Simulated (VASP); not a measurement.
# Ti4PdS8 in VASP: notebook, part 2 of 2

VASP 6.6.1. Earlier steps stand in the parts before.

## 4. Single point, PBEsol

File INCAR:

```
PREC = Accurate ; ENCUT = 400
EDIFF = 1E-6 ; ISMEAR = 0
SIGMA = 0.15 ; LREAL = F
LASPH = T ; NELM = 120
ALGO = Normal ; ISIF = 2
LWAVE = F ; LCHARG = F
GGA = PS ; NBANDS = 65
GGA_COMPAT = F ; NELMDL = -8
```

File KPOINTS:

```
regular mesh
0
Gamma
  4 4 1
```

File POSCAR:

```
Ti4PdS8
1.0
    6.8200000000      0.0000000000      0.0000000000
   -3.4100000000      5.9062930000      0.0000000000
    0.0000000000      0.0000000000     14.9000000000
Ti S Pd
4 8 1
Direct
    0.0075805937      0.0121617739      0.1628861745
    0.0076521440      0.5121283350      0.1688092617
    0.5074360793      0.0119897540      0.1688031544
    0.5075768546      0.5122454981      0.1688062416
    0.3575784920      0.1871077171      0.2659787248
    0.1735204763      0.3440723310      0.0748648322
    0.3408891893      0.6787904020      0.2620766443
    0.1735363281      0.8461503688      0.0748661074
    0.8325555890      0.1871510607      0.2659807383
    0.6742216589      0.3454547548      0.0753985906
    0.8325081692      0.6620770422      0.2659897315
    0.6755981547      0.8461364853      0.0748650336
    1.0075552744      0.0121219858      0.3357754362
```

Potentials or basis: VASP PAW PBE potentials, release 64 (Ti_sv, S, Pd).

Launch:

```console
cat potpaw_PBE.64/Ti_sv/POTCAR potpaw_PBE.64/S/POTCAR potpaw_PBE.64/Pd/POTCAR > POTCAR
mpirun -np 1 vasp_std > vasp.out
```

OUTCAR:

```text
PREC = Accurate
   ENCUT = 400
   EDIFF = 1E-6
   ISMEAR = 0
   LREAL = F
   LASPH = T
   NELM = 120
   ISIF = 2
   GGA = PS
   NELMDL = -8

 ion  position               nearest neighbor table
   1  0.008  0.012  0.163-   6 2.36   8 2.36  12 2.36   5 2.58   9 2.58  11 2.58  13 2.58
   2  0.008  0.512  0.169-   9 2.41  11 2.41   7 2.41  10 2.41   6 2.42   8 2.42
   3  0.507  0.012  0.169-   5 2.41   9 2.41   7 2.41  10 2.41   8 2.42  12 2.42
   4  0.508  0.512  0.169-  11 2.41   5 2.41   7 2.41  10 2.41  12 2.42   6 2.42
   5  0.358  0.187  0.266-  13 2.31   3 2.41   4 2.41   1 2.58
   6  0.174  0.344  0.075-   1 2.36   2 2.42   4 2.42
   7  0.341  0.679  0.262-   3 2.41   2 2.41   4 2.41
   8  0.174  0.846  0.075-   1 2.36   3 2.42   2 2.42
   9  0.833  0.187  0.266-  13 2.31   2 2.41   3 2.41   1 2.58
  10  0.674  0.345  0.075-   4 2.41   2 2.41   3 2.41
  11  0.833  0.662  0.266-  13 2.31   4 2.41   2 2.41   1 2.58
  12  0.676  0.846  0.075-   1 2.36   4 2.42   3 2.42
  13  0.008  0.012  0.336-   5 2.31   9 2.31  11 2.31   1 2.58

  LATTYP: Found a hexagonal cell.
 ALAT       =     6.8200000000
 C/A-ratio  =     2.1847507331

  Lattice vectors:

 A1 = (   6.8200000000,   0.0000000000,   0.0000000000)
 A2 = (  -3.4100000000,   5.9062930000,   0.0000000000)
 A3 = (   0.0000000000,   0.0000000000,  14.9000000000)

Analysis of symmetry for initial positions (statically):
=====================================================================
 Subroutine PRICEL returns:
 Original cell was already a primitive cell.

 Routine SETGRP: Setting up the symmetry group for a
 hexagonal supercell.

 Subroutine GETGRP returns: Found  1 space group operations
 (whereof  1 operations were pure point group operations)
 out of a pool of 24 trial point group operations.

The static configuration has the point symmetry C_1 .

Analysis of symmetry for dynamics (positions and initial velocities):
=====================================================================
 Subroutine PRICEL returns:
 Original cell was already a primitive cell.

 Routine SETGRP: Setting up the symmetry group for a
 hexagonal supercell.

 Subroutine GETGRP returns: Found  1 space group operations
 (whereof  1 operations were pure point group operations)
 out of a pool of 24 trial point group operations.

The dynamic configuration has the point symmetry C_1 .

 Subroutine INISYM returns: Found  1 space group operations
 (whereof  1 operations are pure point group operations),
 and found     1 'primitive' translations

----------------------------------------------------------------------------------------

                                     Primitive cell

  volume of cell :     600.1857

  direct lattice vectors                    reciprocal lattice vectors
     6.820000000  0.000000000  0.000000000     0.146627566  0.084655468  0.000000000
    -3.410000000  5.906293000  0.000000000     0.000000000  0.169310937  0.000000000
     0.000000000  0.000000000 14.900000000     0.000000000  0.000000000  0.067114094

  length of vectors
     6.820000000  6.819999780 14.900000000     0.169310931  0.169310937  0.067114094
[... 64 lines left out ...]
  0.500000 -0.000000  0.000000      1.000000
  0.000000  0.500000  0.000000      1.000000
  0.500000  0.500000  0.000000      1.000000
  0.250000  0.250000  0.000000      2.000000
 -0.250000  0.500000  0.000000      2.000000
  0.500000  0.250000  0.000000      2.000000
   k-points           NKPTS =     10   k-points in BZ     NKDIM =     10   number of bands    NBANDS=     65
   number of dos      NEDOS =    301   number of ions     NIONS =     13
   total plane-waves  NPLWV = 225792
   dimension x,y,z NGX =    48 NGY =   48 NGZ =   98
   dimension x,y,z NGXF=    96 NGYF=   96 NGZF=  196
   ions per type =               4   8   1
   NGX,Y,Z   is equivalent  to a cutoff of  11.70, 11.70, 10.93 a.u.
   NGXF,Y,Z  is equivalent  to a cutoff of  23.40, 23.40, 21.87 a.u.
 SYSTEM =  unknown system
   PREC   = accura    normal or accurate (medium, high low for compatibility)
   ISTART =      0    job   : 0-new  1-cont  2-samecut
   ICHARG =      2    charge: 1-file 2-atom 10-const
   ISPIN  =      1    spin polarized calculation?
   LNONCOLLINEAR =      F non collinear calculations
   LSORBIT =      F    spin-orbit coupling
   LASPH  =      T    aspherical Exc in radial PAW
   ENCUT  =  400.0 eV  29.40 Ry    5.42 a.u.  11.12 11.12 24.30*2*pi/ulx,y,z
   NELM   =    120;   NELMIN=  2; NELMDL= -8     # of ELM steps
   EDIFF  = 0.1E-05   stopping-criterion for ELM
   LREAL  =      F    real-space projection
[... 7 lines left out ...]
   TEBEG  =    0.0;   TEEND  =   0.0 temperature during run
   PSTRESS=    0.0 pullay stress
   NELECT =     106.0000    total number of electrons
   NUPDOWN=      -1.0000    fix difference up-down
   EMIN   =  10.00;   EMAX   =-10.00  energy-range for DOS
   EFERMI =   0.00;   METHOD = LEGACY
   ISMEAR =     0;   SIGMA  =   0.15  broadening in eV -4-tet -1-fermi 0-gaus
   EFERMI_NEDOS =   21; number of points for ismear=-14 and -15
   IALGO  =     38    algorithm
   IMIX   =      4    mixing-type and parameters
     AMIX     =   0.40;   BMIX     =  1.00
     AMIX_MAG =   1.60;   BMIX_MAG =  1.00
  volume/ion in A,a.u.               =      46.17       311.56
  Fermi-wavevector in a.u.,A,eV,Ry     =   0.918505  1.735723 11.478577  0.843652
  Thomas-Fermi vector in A             =   2.043594
   LORBIT       =      0    0 simple, 1 ext, 2 COOP (PROOUT), +10 PAW based schemes
   GGA     = PS    functional components
   LHFCALC =     F    Hartree Fock is set to
   AEXX    =    0.0000 exact exchange contribution
   IVDW    =     0    specifies the selected vdW correction
   LEPSILON=     F    determine dielectric tensor
   LRPA    =     F    only Hartree local field effects (RPA)
 non-spin polarized calculation
 Gauss-broadening in eV      SIGMA  =   0.15
  energy-cutoff  :      400.00
  volume of cell :      600.19
 maximum number of plane-waves:     10919
 NGX is ok and might be reduce to    48
   NGX = 23   NGY = 23   NGZ = 49

 number of electron     105.9999985 magnetization

 Free energy of the ion-electron system (eV)
  ---------------------------------------------------
  ext. energy  EPLUGINS =         0.00000000
  ---------------------------------------------------
  free energy    TOTEN  =       -89.43504565 eV

  energy without entropy =      -89.40236058  energy(sigma->0) =      -89.41870312

 E-fermi :  -0.6745     XC(G=0):  -4.8749

 val. band max:       -0.6930230902   @ k =   0.0000   0.0000   0.0000
 cond. band min:      -0.5959387179   @ k =   0.0000   0.0000   0.0000
 fundamental gap:      0.0970843723
 Fermi energy:        -0.6744611881

 k-point     1 :       0.0000    0.0000    0.0000
  band No.  band energies     occupation
      1     -58.1381      2.00000
      2     -58.0209      2.00000
      3     -58.0113      2.00000
      4     -58.0113      2.00000
      5     -34.5438      2.00000
      6     -34.5438      2.00000
[... 669 lines left out ...]
     64       1.0838      0.00000
     65       1.1424      0.00000

------------------------ aborting loop because EDIFF is reached ----------------------------------------

  FORCE on cell =-STRESS in cart. coord.  units (eV):
  Direction    XX          YY          ZZ          XY          YZ          ZX
  --------------------------------------------------------------------------------------
  -------------------------------------------------------------------------------------
  Total       -1.2569053     -1.2564708     -0.1557622     -0.0005853     -0.0011452     -0.0004770
  in kB       -3.3552702     -3.3541104     -0.4158026     -0.0015624     -0.0030572     -0.0012733
  external PRESSURE =      -2.3750611 kB  Pullay stress =       0.0000000 kB

 VOLUME and BASIS-vectors are now :
 -----------------------------------------------------------------------------
  energy-cutoff  :      400.00
  volume of cell :      600.19
      direct lattice vectors                 reciprocal lattice vectors
     6.820000000  0.000000000  0.000000000     0.146627566  0.084655468  0.000000000
    -3.410000000  5.906293000  0.000000000     0.000000000  0.169310937  0.000000000
     0.000000000  0.000000000 14.900000000     0.000000000  0.000000000  0.067114094

 POSITION                                       TOTAL-FORCE (eV/Angst)
 -----------------------------------------------------------------------------------
      0.01023      0.07183      2.42700        -0.000680     -0.000332      0.002548
     -1.69417      3.02478      2.51526         0.005448      0.003586     -0.007366
      3.41983      0.07082      2.51517        -0.000315     -0.006581     -0.007143
      1.71492      3.02547      2.51521        -0.006837      0.003023     -0.007259
      1.80065      1.10511      3.96308        -0.000108      0.000257      0.027084
      0.01012      2.03219      1.11549         0.000404      0.001726     -0.022103
      0.01019      4.00913      3.90494         0.000339     -0.000187      0.021617
     -1.70185      4.99761      1.11551         0.001190     -0.000796     -0.022140
      5.03984      1.10537      3.96311         0.000232      0.000013      0.027270
      3.42019      2.04036      1.12344         0.000287      0.000234     -0.022606
      3.42002      3.91042      3.96325         0.000257      0.000321      0.026852
      1.72225      4.99753      1.11549        -0.000554     -0.000718     -0.022111
      0.01019      0.07160      5.00305         0.000336     -0.000545      0.005359
 -----------------------------------------------------------------------------------
    total drift:                               -0.001299      0.000801      0.000819

  FREE ENERGIE OF THE ION-ELECTRON SYSTEM (eV)
  ---------------------------------------------------
  free  energy   TOTEN  =       -89.4350456523 eV

  energy  without entropy=      -89.4023605777  energy(sigma->0) =      -89.41870312
```

Wall time 18 min (1 thread of Oxide Virtual Turin-like, shared host); peak memory 0.57 GiB.

What came out:

```
Free energy            : -89.4350 eV
Largest force          : 0.027 eV/Å
Band gap on the k mesh : 0.10 eV
```

Forces on the atoms (eV/Å):
```
Ti  -0.001  0.000  0.003
Ti   0.005  0.004 -0.007
Ti   0.000 -0.007 -0.007
Ti  -0.007  0.003 -0.007
S    0.000  0.000  0.027
S    0.000  0.002 -0.022
S    0.000  0.000  0.022
S    0.001 -0.001 -0.022
S    0.000  0.000  0.027
S    0.000  0.000 -0.023
S    0.000  0.000  0.027
S   -0.001 -0.001 -0.022
Pd   0.000 -0.001  0.005
```

Levels at points of the mesh, in eV from the valence-band top:
| k point | band 49 | band 50 | band 51 | band 52 | band 53 | band 54 | band 55 | band 56 | band 57 | band 58 |
| --- | --- | --- | --- | --- | --- | --- | --- | --- | --- | --- |
| (0.00, 0.00, 0.00) | -1.53 | -1.02 | -1.02 | 0.00 | 0.00 | 0.10 | 0.32 | 0.32 | 0.54 | 0.54 |
| (0.50, 0.00, 0.00) | -1.55 | -1.07 | -1.00 | -0.70 | -0.47 | 0.32 | 0.43 | 0.98 | 1.02 | 1.25 |
| (0.00, 0.50, 0.00) | -1.55 | -1.07 | -1.00 | -0.71 | -0.47 | 0.32 | 0.43 | 0.98 | 1.02 | 1.25 |
| (0.50, 0.50, 0.00) | -1.55 | -1.07 | -1.00 | -0.70 | -0.47 | 0.32 | 0.43 | 0.98 | 1.02 | 1.25 |

Caveat: there is no dipole correction, which matters where the two faces differ; the PAW data sets were made with another functional, which shifts forces and pressure a little.
